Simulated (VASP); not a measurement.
# S (Fmmm) in VASP: single point with PBE

Aim: the single point of S with PBE.

Program: VASP 6.6.1. These are calculated values, not measurements. Logs are shortened: lines on timing, memory, paths and dates and some standing lists are left out, and cuts for length are marked.

**1. The cell of the first run**

It takes space group Fmmm (No. 69, orthorhombic). Conventional cell: a = 2.276 Å, b = 4.957 Å, c = 8.993 Å, α = 90.00°, β = 90.00°, γ = 90.00°. S (site symmetry mmm) has 6 S at 2.28 to 2.73 Å within 3.0 Å.

The cell was generated, and may not be a known phase.

**2. Single point, PBE**

Contents of INCAR:

```
SYSTEM = S
PREC = Accurate
ENCUT = 520
EDIFF = 1E-6
ISMEAR = 0
SIGMA = 0.1
LREAL = .FALSE.
LASPH = .TRUE.
NELM = 100
ALGO = Normal
ISIF = 2
LWAVE = .FALSE.
LCHARG = .TRUE.
GGA = PE
LELF = .TRUE.
LVHAR = .TRUE.
NBANDS = 9
```

Contents of KPOINTS:

```
Automatic mesh
0
G
  8 8 8
  0 0 0
```

Contents of POSCAR:

```
S
1.0
    0.0000000000      2.4783623472      4.4964024120
    1.1380390591      0.0000000000      4.4964024120
    1.1380390591      2.4783623472      0.0000000000
S
1
Direct
    0.5000000000      0.5000000000      0.5000000000
```

Potentials or basis: VASP PAW PBE potentials, release 64 (S).

Run with:

```bash
cat potpaw_PBE.64/S/POTCAR > POTCAR
mpirun -np 1 vasp_std > vasp.out
```

OUTCAR:

```text
SYSTEM = S
   PREC = Accurate
   ENCUT = 520
   EDIFF = 1E-6
   ISMEAR = 0
   LREAL = .FALSE.
   LASPH = .TRUE.
   NELM = 100
   ISIF = 2
   GGA = PE

 ion  position               nearest neighbor table
   1  0.500  0.500  0.500-

  LATTYP: Found a face centered orthorhombic cell.
 ALAT       =     2.2760781182
 B/A-ratio  =     2.1777480548
 C/A-ratio  =     3.9510088657

  Lattice vectors:

 A1 = (   0.0000000000,   2.4783623472,   4.4964024120)
 A2 = (   1.1380390591,   0.0000000000,   4.4964024120)
 A3 = (   1.1380390591,   2.4783623472,   0.0000000000)

Analysis of symmetry for initial positions (statically):
=====================================================================
 Subroutine PRICEL returns:
 Original cell was already a primitive cell.

 Routine SETGRP: Setting up the symmetry group for a
 face centered orthorhombic supercell.

 Subroutine GETGRP returns: Found  8 space group operations
 (whereof  8 operations were pure point group operations)
 out of a pool of  8 trial point group operations.

The static configuration has the point symmetry D_2h.

Analysis of symmetry for dynamics (positions and initial velocities):
=====================================================================
 Subroutine PRICEL returns:
 Original cell was already a primitive cell.

 Routine SETGRP: Setting up the symmetry group for a
 face centered orthorhombic supercell.

 Subroutine GETGRP returns: Found  8 space group operations
 (whereof  8 operations were pure point group operations)
 out of a pool of  8 trial point group operations.

The dynamic configuration has the point symmetry D_2h.

 Subroutine INISYM returns: Found  8 space group operations
 (whereof  8 operations are pure point group operations),
 and found     1 'primitive' translations

----------------------------------------------------------------------------------------

                                     Primitive cell

  volume of cell :      25.3640

  direct lattice vectors                    reciprocal lattice vectors
     0.000000000  2.478362347  4.496402412    -0.439352231  0.201746125  0.111200012
     1.138039059  0.000000000  4.496402412     0.439352231 -0.201746125  0.111200012
     1.138039059  2.478362347  0.000000000     0.439352231  0.201746125 -0.111200012

  length of vectors
     5.134190742  4.638185804  2.727162046     0.496081974  0.496081974  0.496081974

  position of ions in fractional coordinates (direct lattice)
     0.500000000  0.500000000  0.500000000

  ion indices of the primitive-cell ions
   primitive index   ion index
                 1           1

----------------------------------------------------------------------------------------

 KPOINTS: Automatic mesh

Automatic generation of k-mesh.
 Grid dimensions read from file:
 generate k-points for:    8    8    8

 Generating k-lattice:

  Cartesian coordinates                     Fractional coordinates (reciprocal lattice)
    -0.054919029  0.025218266  0.013900001     0.125000000  0.000000000  0.000000000
     0.054919029 -0.025218266  0.013900001     0.000000000  0.125000000  0.000000000
     0.054919029  0.025218266 -0.013900001     0.000000000  0.000000000  0.125000000

  Length of vectors
     0.062010247  0.062010247  0.062010247

  Shift w.r.t. Gamma in fractional coordinates (k-lattice)
     0.000000000  0.000000000  0.000000000

 Subroutine IBZKPT returns following result:
 ===========================================

 Found     95 irreducible k-points:

 Following reciprocal coordinates:
            Coordinates               Weight
  0.000000  0.000000  0.000000      1.000000
  0.125000  0.000000  0.000000      8.000000
  0.250000  0.000000  0.000000      8.000000
  0.375000  0.000000  0.000000      8.000000
  0.500000  0.000000  0.000000      4.000000
  0.125000  0.125000  0.000000      2.000000
[... 16 lines left out ...]
  0.250000  0.000000  0.125000      8.000000
  0.375000  0.000000  0.125000      8.000000
 [... further k-points ...]
   k-points           NKPTS =     95   k-points in BZ     NKDIM =     95   number of bands    NBANDS=      9
   number of dos      NEDOS =    301   number of ions     NIONS =      1
   total plane-waves  NPLWV =  28800
   dimension x,y,z NGX =    40 NGY =   36 NGZ =   20
   dimension x,y,z NGXF=    80 NGYF=   72 NGZF=   40
   ions per type =               1
   NGX,Y,Z   is equivalent  to a cutoff of  12.95, 12.90, 12.19 a.u.
   NGXF,Y,Z  is equivalent  to a cutoff of  25.90, 25.81, 24.38 a.u.
 SYSTEM =  S
   PREC   = accura    normal or accurate (medium, high low for compatibility)
   ISTART =      0    job   : 0-new  1-cont  2-samecut
   ICHARG =      2    charge: 1-file 2-atom 10-const
   ISPIN  =      1    spin polarized calculation?
   LNONCOLLINEAR =      F non collinear calculations
   LSORBIT =      F    spin-orbit coupling
   LASPH  =      T    aspherical Exc in radial PAW
   ENCUT  =  520.0 eV  38.22 Ry    6.18 a.u.   9.55  8.62  5.07*2*pi/ulx,y,z
   NELM   =    100;   NELMIN=  2; NELMDL= -5     # of ELM steps
   EDIFF  = 0.1E-05   stopping-criterion for ELM
   LREAL  =      F    real-space projection
   EDIFFG = 0.1E-04   stopping-criterion for IOM
   NSW    =      0    number of steps for IOM
   IBRION =     -1    ionic relax: 0-MD 1-quasi-New 2-CG
   NFREE  =      0    steps in history (QN), initial steepest desc. (CG)
   ISIF   =      2    stress and relaxation
   ISYM   =      2    0-nonsym 1-usesym 2-fastsym
   POTIM  = 0.5000    time-step for ionic-motion
   TEBEG  =    0.0;   TEEND  =   0.0 temperature during run
   PSTRESS=    0.0 pullay stress
   NELECT =       6.0000    total number of electrons
   NUPDOWN=      -1.0000    fix difference up-down
   EMIN   =  10.00;   EMAX   =-10.00  energy-range for DOS
   EFERMI =   0.00;   METHOD = LEGACY
   ISMEAR =     0;   SIGMA  =   0.10  broadening in eV -4-tet -1-fermi 0-gaus
   EFERMI_NEDOS =   21; number of points for ismear=-14 and -15
   IALGO  =     38    algorithm
   IMIX   =      4    mixing-type and parameters
     AMIX     =   0.40;   BMIX     =  1.00
     AMIX_MAG =   1.60;   BMIX_MAG =  1.00
  volume/ion in A,a.u.               =      25.36       171.16
  Fermi-wavevector in a.u.,A,eV,Ry     =   1.012479  1.913309 13.947530  1.025115
  Thomas-Fermi vector in A             =   2.145591
   LORBIT       =      0    0 simple, 1 ext, 2 COOP (PROOUT), +10 PAW based schemes
   GGA     = PE    functional components
   LHFCALC =     F    Hartree Fock is set to
   AEXX    =    0.0000 exact exchange contribution
   IVDW    =     0    specifies the selected vdW correction
   LEPSILON=     F    determine dielectric tensor
   LRPA    =     F    only Hartree local field effects (RPA)
 non-spin polarized calculation
 Gauss-broadening in eV      SIGMA  =   0.10
  energy-cutoff  :      520.00
  volume of cell :       25.36
 maximum number of plane-waves:       693
 NGX is ok and might be reduce to    40

 number of electron       6.0000000 magnetization

 Free energy of the ion-electron system (eV)
  ---------------------------------------------------
  ext. energy  EPLUGINS =         0.00000000
  ---------------------------------------------------
  free energy    TOTEN  =        -3.18915599 eV

  energy without entropy =       -3.18568708  energy(sigma->0) =       -3.18742154

 E-fermi :   2.4457     XC(G=0):  -8.1761

 val. band max:        2.2105796914   @ k =   0.2500  -0.2500   0.1250
 cond. band min:       2.4749849161   @ k =   0.5000  -0.2500   0.2500
 fundamental gap:      0.2644052247
 Fermi energy:         2.4457374512

 k-point     1 :       0.0000    0.0000    0.0000
  band No.  band energies     occupation
      1     -13.9870      2.00000
      2      -1.9633      2.00000
      3       5.0403      0.00000
      4       6.0543      0.00000
      5      10.3730      0.00000
      6      12.2985      0.00000
      7      17.5943      0.00000
      8      19.8456      0.00000
      9      20.3920      0.00000

 k-point     2 :       0.1250    0.0000    0.0000
  band No.  band energies     occupation
      1     -13.4965      2.00000
      2      -1.5498      2.00000
      3       4.5721      0.00000
      4       6.4683      0.00000
      5       7.5915      0.00000
      6      13.6746      0.00000
      7      18.0126      0.00000
      8      18.2092      0.00000
      9      19.8819      0.00000

 k-point     3 :       0.2500    0.0000    0.0000
  band No.  band energies     occupation
      1     -12.0419      2.00000
      2      -0.3410      2.00000
      3       2.5201      0.29289
      4       3.8917      0.00000
      5       8.6500      0.00000
      6      13.0238      0.00000
      7      15.2529      0.00000
      8      17.9243      0.00000
      9      18.9925      0.00000

 k-point     4 :       0.3750    0.0000    0.0000
  band No.  band energies     occupation
      1      -9.6990      2.00000
      2      -1.9667      2.00000
      3       1.4558      2.00000
      4       3.4128      0.00000
      5      10.6623      0.00000
      6      10.8042      0.00000
      7      12.3271      0.00000
      8      18.1873      0.00000
      9      19.8060      0.00000
[... 205 lines left out ...]
 k-point    22 :       0.1250    0.0000    0.1250
  band No.  band energies     occupation
      1     -13.6849      2.00000
      2      -1.6937      2.00000
      3       2.9148      0.00000
      4       6.4220      0.00000
      5      10.0721      0.00000
      6      14.0933      0.00000
      7      16.6090      0.00000
      8      17.7013      0.00000
      9      22.0580      0.00000

 k-point    23 :       0.2500    0.0000    0.1250
  band No.  band energies     occupation
      1     -12.9044      2.00000
      2      -1.0287      2.00000
      3       1.4974      2.00000
      4       6.4378      0.00000
      5       7.6613      0.00000
      6      14.9034      0.00000
      7      16.2928      0.00000
      8      19.4172      0.00000
      9      20.6680      0.00000

 k-point    24 :       0.3750    0.0000    0.1250
  band No.  band energies     occupation
      1     -11.1950      2.00000
      2       0.3672      2.00000
      3       0.6677      2.00000
      4       1.8188      2.00000
      5       9.6757      0.00000
      6      13.4429      0.00000
      7      14.9679      0.00000
      8      16.4186      0.00000
      9      20.9575      0.00000

 [... further k-points ...]

------------------------ aborting loop because EDIFF is reached ----------------------------------------

  FORCE on cell =-STRESS in cart. coord.  units (eV):
  Direction    XX          YY          ZZ          XY          YZ          ZX
  --------------------------------------------------------------------------------------
  -------------------------------------------------------------------------------------
  Total       -0.0640599     -0.0111248      0.0119232     -0.0000000      0.0000000      0.0000000
  in kB       -4.0465022     -0.7027225      0.7531558     -0.0000000      0.0000000      0.0000000
  external PRESSURE =      -1.3320230 kB  Pullay stress =       0.0000000 kB

 VOLUME and BASIS-vectors are now :
 -----------------------------------------------------------------------------
  energy-cutoff  :      520.00
  volume of cell :       25.36
      direct lattice vectors                 reciprocal lattice vectors
     0.000000000  2.478362347  4.496402412    -0.439352231  0.201746125  0.111200012
     1.138039059  0.000000000  4.496402412     0.439352231 -0.201746125  0.111200012
     1.138039059  2.478362347  0.000000000     0.439352231  0.201746125 -0.111200012

 POSITION                                       TOTAL-FORCE (eV/Angst)
 -----------------------------------------------------------------------------------
      1.13804      2.47836      4.49640        -0.000000      0.000000     -0.000000
 -----------------------------------------------------------------------------------
    total drift:                               -0.000000     -0.000000     -0.000000

  FREE ENERGIE OF THE ION-ELECTRON SYSTEM (eV)
  ---------------------------------------------------
  free  energy   TOTEN  =        -3.1891559937 eV

  energy  without entropy=       -3.1856870836  energy(sigma->0) =       -3.18742154
```

Wall time 25 s (1 thread of Intel Xeon 6975P-C, shared host); peak memory 0.17 GiB.

What came out:

| Item | Value |
| --- | --- |
| Free energy | -3.1892 eV |
| Pressure | -0.1 GPa |
| Band gap on the k mesh | zero (bands 3 and 4 overlap by 4.10 eV) |

Stress tensor (GPa, compression positive):
```
-0.40  0.00  0.00
 0.00 -0.07  0.00
 0.00  0.00  0.08
```

Caveat: the k points lie up to 0.39 Å⁻¹ apart, too coarse for converged energies and pressures of a metal.

The gap in the log of VASP goes by the Fermi energy; the results here count the filled bands.